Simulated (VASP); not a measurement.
# CdSe (P6_3mc) in VASP: notebook

CdSe is run at these levels: PBE; tasks: relaxation of shape and atoms at fixed volume.

Everything below comes from runs of VASP 6.6.1. Logs are shortened: lines on timing, memory, paths and dates and some standing lists are left out, and cuts for length are marked.

### 1 The cell of the first run

The structure is hexagonal, space group P6_3mc (No. 186). The conventional cell has a = 4.338 Å, b = 4.338 Å, c = 7.082 Å, α = 90.00°, β = 90.00°, γ = 120.00°. Cd (site symmetry 3m) has 4 Se at 2.65 to 2.66 Å within 3.5 Å. Se (site symmetry 3m) has 4 Cd at 2.65 to 2.66 Å within 3.5 Å.

### 2 Relaxation of shape and atoms at fixed volume, PBE (28.86 Å³/atom)

Input file INCAR:

```
SYSTEM = CdSe
PREC = Accurate
ENCUT = 500
EDIFF = 1E-7
ISMEAR = 0
SIGMA = 0.02
LREAL = .False.
LASPH = .True.
NELM = 120
ALGO = Normal
ISIF = 4
LWAVE = .False.
LCHARG = .False.
GGA = PE
IBRION = 2
NSW = 50
EDIFFG = -0.01
GGA_COMPAT = .False.
NELMIN = 4
```

Input file KPOINTS:

```
regular mesh
0
Gamma
  9 9 6
  0 0 0
```

Input file POSCAR:

```
CdSe
1.0
    4.3384128452      0.0000000000      0.0000000000
   -2.1692064226      3.7571757360      0.0000000000
    0.0000000000      0.0000000000      7.0824681403
Cd Se
2 2
Direct
    0.3333333333      0.6666666667      0.0046383358
    0.6666666667      0.3333333333      0.5046383358
    0.3333333333      0.6666666667      0.3803616642
    0.6666666667      0.3333333333      0.8803616642
```

Potentials or basis: VASP PAW PBE potentials, release 64 (Cd, Se).

Command:

```bash
> cat potpaw_PBE.64/Cd/POTCAR potpaw_PBE.64/Se/POTCAR > POTCAR
> mpirun -np 1 vasp_std > vasp.out
```

OUTCAR:

```text
SYSTEM = CdSe
   PREC = Accurate
   ENCUT = 500
   EDIFF = 1E-7
   ISMEAR = 0
   LREAL = .False.
   LASPH = .True.
   NELM = 120
   ISIF = 4
   GGA = PE
   IBRION = 2
   NSW = 50
   EDIFFG = -0.01
   NELMIN = 4

 ion  position               nearest neighbor table
   1  0.333  0.667  0.005-   4 2.65   4 2.65   4 2.65   3 2.66
   2  0.667  0.333  0.505-   3 2.65   3 2.65   3 2.65   4 2.66
   3  0.333  0.667  0.380-   2 2.65   2 2.65   2 2.65   1 2.66
   4  0.667  0.333  0.880-   1 2.65   1 2.65   1 2.65   2 2.66

  LATTYP: Found a hexagonal cell.
 ALAT       =     4.3384128452
 C/A-ratio  =     1.6325021138

  Lattice vectors:

 A1 = (   4.3384128452,   0.0000000000,   0.0000000000)
 A2 = (  -2.1692064226,   3.7571757360,   0.0000000000)
 A3 = (   0.0000000000,   0.0000000000,   7.0824681403)

Analysis of symmetry for initial positions (statically):
=====================================================================
 Subroutine PRICEL returns:
 Original cell was already a primitive cell.

 Routine SETGRP: Setting up the symmetry group for a
 hexagonal supercell.

 Subroutine GETGRP returns: Found 12 space group operations
 (whereof  6 operations were pure point group operations)
 out of a pool of 24 trial point group operations.

The static configuration has the point symmetry C_3v.
 The point group associated with its full space group is C_6v.

Analysis of symmetry for dynamics (positions and initial velocities):
=====================================================================
 Subroutine PRICEL returns:
 Original cell was already a primitive cell.

 Routine SETGRP: Setting up the symmetry group for a
 hexagonal supercell.

 Subroutine GETGRP returns: Found 12 space group operations
 (whereof  6 operations were pure point group operations)
 out of a pool of 24 trial point group operations.

The dynamic configuration has the point symmetry C_3v.
 The point group associated with its full space group is C_6v.

 Subroutine INISYM returns: Found 12 space group operations
 (whereof  6 operations are pure point group operations),
 and found     1 'primitive' translations

----------------------------------------------------------------------------------------

                                     Primitive cell

  volume of cell :     115.4455

  direct lattice vectors                    reciprocal lattice vectors
     4.338412845  0.000000000  0.000000000     0.230499041  0.133078683  0.000000000
    -2.169206423  3.757175736  0.000000000     0.000000000  0.266157367  0.000000000
     0.000000000  0.000000000  7.082468140     0.000000000  0.000000000  0.141193717

  length of vectors
     4.338412845  4.338412845  7.082468140     0.266157367  0.266157367  0.141193717

  position of ions in fractional coordinates (direct lattice)
     0.333333333  0.666666667  0.004638336
     0.666666667  0.333333333  0.504638336
     0.333333333  0.666666667  0.380361664
     0.666666667  0.333333333  0.880361664

  ion indices of the primitive-cell ions
   primitive index   ion index
                 1           1
                 2           2
                 3           3
                 4           4

----------------------------------------------------------------------------------------

 KPOINTS: regular mesh

Automatic generation of k-mesh.
 Grid dimensions read from file:
 generate k-points for:    9    9    6

 Generating k-lattice:

  Cartesian coordinates                     Fractional coordinates (reciprocal lattice)
     0.025611005  0.014786520  0.000000000     0.111111111 -0.000000000  0.000000000
     0.000000000  0.029573041  0.000000000     0.000000000  0.111111111  0.000000000
     0.000000000  0.000000000  0.023532286     0.000000000  0.000000000  0.166666667

  Length of vectors
     0.029573041  0.029573041  0.023532286

  Shift w.r.t. Gamma in fractional coordinates (k-lattice)
     0.000000000  0.000000000  0.000000000

 Subroutine IBZKPT returns following result:
 ===========================================

 Found     48 irreducible k-points:

 Following reciprocal coordinates:
            Coordinates               Weight
  0.000000  0.000000  0.000000      1.000000
  0.111111 -0.000000  0.000000      6.000000
  0.222222 -0.000000  0.000000      6.000000
  0.333333 -0.000000  0.000000      6.000000
  0.444444 -0.000000  0.000000      6.000000
  0.111111  0.111111  0.000000      6.000000
[... 16 lines left out ...]
  0.333333  0.222222  0.166667     24.000000
  0.333333  0.333333  0.166667      4.000000
 [... further k-points ...]
   k-points           NKPTS =     48   k-points in BZ     NKDIM =     48   number of bands    NBANDS=     22
   number of dos      NEDOS =    301   number of ions     NIONS =      4
   total plane-waves  NPLWV =  55296
   dimension x,y,z NGX =    32 NGY =   32 NGZ =   54
   dimension x,y,z NGXF=    64 NGYF=   64 NGZF=  108
   ions per type =               2   2
   NGX,Y,Z   is equivalent  to a cutoff of  12.26, 12.26, 12.68 a.u.
   NGXF,Y,Z  is equivalent  to a cutoff of  24.52, 24.52, 25.35 a.u.
 SYSTEM =  CdSe
   PREC   = accura    normal or accurate (medium, high low for compatibility)
   ISTART =      0    job   : 0-new  1-cont  2-samecut
   ICHARG =      2    charge: 1-file 2-atom 10-const
   ISPIN  =      1    spin polarized calculation?
   LNONCOLLINEAR =      F non collinear calculations
   LSORBIT =      F    spin-orbit coupling
   LASPH  =      T    aspherical Exc in radial PAW
   ENCUT  =  500.0 eV  36.75 Ry    6.06 a.u.   7.91  7.91 12.91*2*pi/ulx,y,z
   NELM   =    120;   NELMIN=  4; NELMDL= -5     # of ELM steps
   EDIFF  = 0.1E-06   stopping-criterion for ELM
   LREAL  =      F    real-space projection
   EDIFFG = -.1E-01   stopping-criterion for IOM
   NSW    =     50    number of steps for IOM
   IBRION =      2    ionic relax: 0-MD 1-quasi-New 2-CG
   NFREE  =      1    steps in history (QN), initial steepest desc. (CG)
   ISIF   =      4    stress and relaxation
   ISYM   =      2    0-nonsym 1-usesym 2-fastsym
   POTIM  = 0.5000    time-step for ionic-motion
   TEBEG  =    0.0;   TEEND  =   0.0 temperature during run
   PSTRESS=    0.0 pullay stress
   NELECT =      36.0000    total number of electrons
   NUPDOWN=      -1.0000    fix difference up-down
   EMIN   =  10.00;   EMAX   =-10.00  energy-range for DOS
   EFERMI =   0.00;   METHOD = LEGACY
   ISMEAR =     0;   SIGMA  =   0.02  broadening in eV -4-tet -1-fermi 0-gaus
   EFERMI_NEDOS =   21; number of points for ismear=-14 and -15
   IALGO  =     38    algorithm
   IMIX   =      4    mixing-type and parameters
     AMIX     =   0.40;   BMIX     =  1.00
     AMIX_MAG =   1.60;   BMIX_MAG =  1.00
  volume/ion in A,a.u.               =      28.86       194.77
  Fermi-wavevector in a.u.,A,eV,Ry     =   1.110154  2.097887 16.768398  1.232442
  Thomas-Fermi vector in A             =   2.246702
   LORBIT       =      0    0 simple, 1 ext, 2 COOP (PROOUT), +10 PAW based schemes
   GGA     = PE    functional components
   LHFCALC =     F    Hartree Fock is set to
   AEXX    =    0.0000 exact exchange contribution
   IVDW    =     0    specifies the selected vdW correction
   LEPSILON=     F    determine dielectric tensor
   LRPA    =     F    only Hartree local field effects (RPA)
 conjugate gradient relaxation of ions
 non-spin polarized calculation
 Gauss-broadening in eV      SIGMA  =   0.02
  energy-cutoff  :      500.00
  volume of cell :      115.45
 maximum number of plane-waves:      2964
 NGX is ok and might be reduce to    32

 number of electron      35.9999986 magnetization

 Free energy of the ion-electron system (eV)
  ---------------------------------------------------
  ext. energy  EPLUGINS =         0.00000000
  ---------------------------------------------------
  free energy    TOTEN  =       -10.97326789 eV

  energy without entropy =      -10.97326789  energy(sigma->0) =      -10.97326789

 E-fermi :   0.8629     XC(G=0):  -8.7632

 val. band max:        0.7453110940   @ k =   0.0000   0.0000   0.0000
 cond. band min:       1.3540751424   @ k =   0.0000   0.0000   0.0000
 fundamental gap:      0.6087640484
 Fermi energy:         0.8629424726

 k-point     1 :       0.0000    0.0000    0.0000
  band No.  band energies     occupation
      1     -11.7146      2.00000
      2     -11.3600      2.00000
      3      -7.0999      2.00000
      4      -7.0941      2.00000
      5      -7.0941      2.00000
      6      -7.0310      2.00000
[... 14 lines left out ...]
     21       6.6042      0.00000
     22       6.6042      0.00000

 k-point     2 :       0.1111   -0.0000    0.0000
  band No.  band energies     occupation
      1     -11.6786      2.00000
      2     -11.3434      2.00000
      3      -7.0893      2.00000
      4      -7.0812      2.00000
      5      -7.0656      2.00000
      6      -7.0152      2.00000
[... 14 lines left out ...]
     21       6.2253      0.00000
     22       6.7848      0.00000

 k-point     3 :       0.2222   -0.0000    0.0000
  band No.  band energies     occupation
      1     -11.5840      2.00000
      2     -11.3039      2.00000
      3      -7.0610      2.00000
      4      -7.0516      2.00000
      5      -6.9900      2.00000
      6      -6.9685      2.00000
[... 14 lines left out ...]
     21       5.8889      0.00000
     22       6.7362      0.00000

 k-point     4 :       0.3333   -0.0000    0.0000
  band No.  band energies     occupation
      1     -11.4673      2.00000
      2     -11.2664      2.00000
      3      -7.0349      2.00000
      4      -7.0251      2.00000
      5      -6.9269      2.00000
      6      -6.9186      2.00000
[... 14 lines left out ...]
     21       5.7965      0.00000
     22       6.5308      0.00000

 k-point     5 :       0.4444   -0.0000    0.0000
  band No.  band energies     occupation
      1     -11.3796      2.00000
      2     -11.2528      2.00000
      3      -7.0223      2.00000
      4      -7.0127      2.00000
      5      -6.8877      2.00000
      6      -6.8820      2.00000
[... 14 lines left out ...]
     21       5.5592      0.00000
     22       6.7380      0.00000

 k-point     6 :       0.1111    0.1111    0.0000
  band No.  band energies     occupation
      1     -11.6132      2.00000
      2     -11.3154      2.00000
      3      -7.0678      2.00000
      4      -7.0614      2.00000
      5      -7.0118      2.00000
      6      -6.9888      2.00000
[... 14 lines left out ...]
     21       5.9113      0.00000
     22       6.6766      0.00000

 k-point     7 :       0.2222    0.1111    0.0000
  band No.  band energies     occupation
      1     -11.5071      2.00000
      2     -11.2774      2.00000
      3      -7.0386      2.00000
      4      -7.0357      2.00000
      5      -6.9467      2.00000
      6      -6.9417      2.00000
[... 324 lines left out ...]
      6      -6.9050      2.00000
[... 14 lines left out ...]
     21       5.7998      0.00000
     22       6.2496      0.00000

 k-point    21 :       0.4444    0.1111    0.1667
  band No.  band energies     occupation
      1     -11.3446      2.00000
      2     -11.2584      2.00000
      3      -7.0151      2.00000
      4      -7.0007      2.00000
      5      -6.9012      2.00000
      6      -6.8900      2.00000
[... 14 lines left out ...]
     21       5.7428      0.00000
     22       6.2973      0.00000

 k-point    22 :       0.2222    0.2222    0.1667
  band No.  band energies     occupation
      1     -11.3994      2.00000
      2     -11.2645      2.00000
      3      -7.0248      2.00000
      4      -6.9979      2.00000
      5      -6.9255      2.00000
      6      -6.9113      2.00000
[... 14 lines left out ...]
     21       5.7543      0.00000
     22       6.2142      0.00000

 k-point    23 :       0.3333    0.2222    0.1667
  band No.  band energies     occupation
      1     -11.3272      2.00000
      2     -11.2596      2.00000
      3      -7.0240      2.00000
      4      -6.9715      2.00000
      5      -6.9118      2.00000
      6      -6.8897      2.00000
[... 14 lines left out ...]
     21       5.5290      0.00000
     22       6.5449      0.00000

 k-point    24 :       0.3333    0.3333    0.1667
  band No.  band energies     occupation
      1     -11.2803      2.00000
      2     -11.2803      2.00000
      3      -7.0280      2.00000
      4      -6.9322      2.00000
      5      -6.9322      2.00000
      6      -6.8845      2.00000
[... 14 lines left out ...]
     21       5.2319      0.00000
     22       7.3197      0.00000

 [... further k-points ...]

------------------------ aborting loop because EDIFF is reached ----------------------------------------

  FORCE on cell =-STRESS in cart. coord.  units (eV):
  Direction    XX          YY          ZZ          XY          YZ          ZX
  --------------------------------------------------------------------------------------
  -------------------------------------------------------------------------------------
  Total        1.2584335      1.2584335      1.2583476      0.0000000      0.0000000      0.0000000
  in kB       17.4648095     17.4648095     17.4636169      0.0000000      0.0000000      0.0000000
  external PRESSURE =      17.4644119 kB  Pullay stress =       0.0000000 kB

 VOLUME and BASIS-vectors are now :
 -----------------------------------------------------------------------------
  energy-cutoff  :      500.00
  volume of cell :      115.45
      direct lattice vectors                 reciprocal lattice vectors
     4.338412845  0.000000000  0.000000000     0.230499041  0.133078683  0.000000000
    -2.169206423  3.757175736  0.000000000     0.000000000  0.266157367  0.000000000
     0.000000000  0.000000000  7.082468140     0.000000000  0.000000000  0.141193717

 POSITION                                       TOTAL-FORCE (eV/Angst)
 -----------------------------------------------------------------------------------
     -0.00000      2.50478      0.03285         0.000000     -0.000000      0.003622
      2.16921      1.25239      3.57408        -0.000000      0.000000      0.003622
     -0.00000      2.50478      2.69390         0.000000     -0.000000     -0.003622
      2.16921      1.25239      6.23513        -0.000000      0.000000     -0.003622
 -----------------------------------------------------------------------------------
    total drift:                               -0.000000     -0.000000     -0.000089

  FREE ENERGIE OF THE ION-ELECTRON SYSTEM (eV)
  ---------------------------------------------------
  free  energy   TOTEN  =       -10.9732678871 eV

  energy  without entropy=      -10.9732678871  energy(sigma->0) =      -10.97326789

 reached required accuracy - stopping structural energy minimisation
```

Run time: 2.8 min. Hardware: 1 thread of Oxide Virtual Turin-like, shared host; peak memory 0.25 GiB.

What came out:

* Free energy: -10.9733 eV
* Pressure after relaxing: 1.7 GPa
* Largest force after relaxing: 0.004 eV/Å
* Band gap on the k mesh: 0.61 eV

Forces on the atoms (eV/Å):
```
Cd   0.000  0.000  0.004
Cd   0.000  0.000  0.004
Se   0.000  0.000 -0.004
Se   0.000  0.000 -0.004
```

Final structure:
```yaml
crystal:
  lattice:
    - [4.33841, 0.00000, 0.00000]
    - [-2.16921, 3.75718, 0.00000]
    - [0.00000, 0.00000, 7.08247]
  atoms:
    - { symbol: Cd, position: [0.33333, 0.66667, 0.00464] }
    - { symbol: Cd, position: [0.66667, 0.33333, 0.50464] }
    - { symbol: Se, position: [0.33333, 0.66667, 0.38036] }
    - { symbol: Se, position: [0.66667, 0.33333, 0.88036] }
```

Caveat: the relaxation stopped at its first step, so nothing moved; semilocal functionals underestimate gaps, and a narrow one can read as zero.

### 3 Relaxation of shape and atoms at fixed volume, PBE (30.65 Å³/atom)

This run uses another cell than the first one, of 30.65 Å³/atom.

Input file INCAR:

```
PREC = Accurate
ENCUT = 500
EDIFF = 1E-7
ISMEAR = 0
SIGMA = 0.02
LREAL = False
LASPH = True
NELM = 120
ALGO = Normal
ISIF = 4
LWAVE = False
LCHARG = False
GGA = PE
IBRION = 2
NSW = 50
EDIFFG = -0.01
GGA_COMPAT = False
NELMIN = 4
```

Input file KPOINTS:

```
Automatic mesh
0
Gamma
  9 9 6
```

Input file POSCAR:

```
CdSe
1.0
    4.4260811690      0.0000000000      0.0000000000
   -2.2130405845      3.8330987316      0.0000000000
    0.0000000000      0.0000000000      7.2255868642
Cd Se
2 2
Direct
    0.3333333333      0.6666666667      0.0046383358
    0.6666666667      0.3333333333      0.5046383358
    0.3333333333      0.6666666667      0.3803616642
    0.6666666667      0.3333333333      0.8803616642
```

Potentials or basis: VASP PAW PBE potentials, release 64 (Cd, Se).

Command:

```bash
> cat potpaw_PBE.64/Cd/POTCAR potpaw_PBE.64/Se/POTCAR > POTCAR
> mpirun -np 1 vasp_std > vasp.out
```

Wall time 3.2 min (1 thread of Oxide Virtual Turin-like, shared host); peak memory 0.25 GiB.

It converged, with:

```yaml
Free_energy: -10.9865 eV
Pressure_after_relaxing: -1.0 GPa
Band_gap_on_the_k_mesh: 0.48 eV
```

Final structure:
```cif
data_structure
_symmetry_space_group_name_H-M 'P 1'
_symmetry_Int_Tables_number 1
_cell_length_a 4.4261
_cell_length_b 4.4261
_cell_length_c 7.2256
_cell_angle_alpha 90.000
_cell_angle_beta 90.000
_cell_angle_gamma 120.000
_cell_volume 122.59
loop_
_atom_site_label
_atom_site_type_symbol
_atom_site_fract_x
_atom_site_fract_y
_atom_site_fract_z
_atom_site_occupancy
Cd1 Cd 0.33333 0.66667 0.00464 1
Cd2 Cd 0.66667 0.33333 0.50464 1
Se1 Se 0.33333 0.66667 0.38036 1
Se2 Se 0.66667 0.33333 0.88036 1
```

Levels at points of the mesh, in eV from the valence-band top:
| k point | band 15 | band 16 | band 17 | band 18 | band 19 | band 20 | band 21 | band 22 |
| --- | --- | --- | --- | --- | --- | --- | --- | --- |
| (0.00, 0.00, 0.00) | -0.65 | -0.04 | 0.00 | 0.00 | 0.48 | 2.11 | 5.85 | 5.85 |
| (0.00, 0.00, 0.50) | -0.34 | -0.34 | -0.34 | -0.34 | 2.20 | 2.20 | 5.71 | 5.71 |

Caveat: semilocal functionals underestimate gaps, and a narrow one can read as zero.
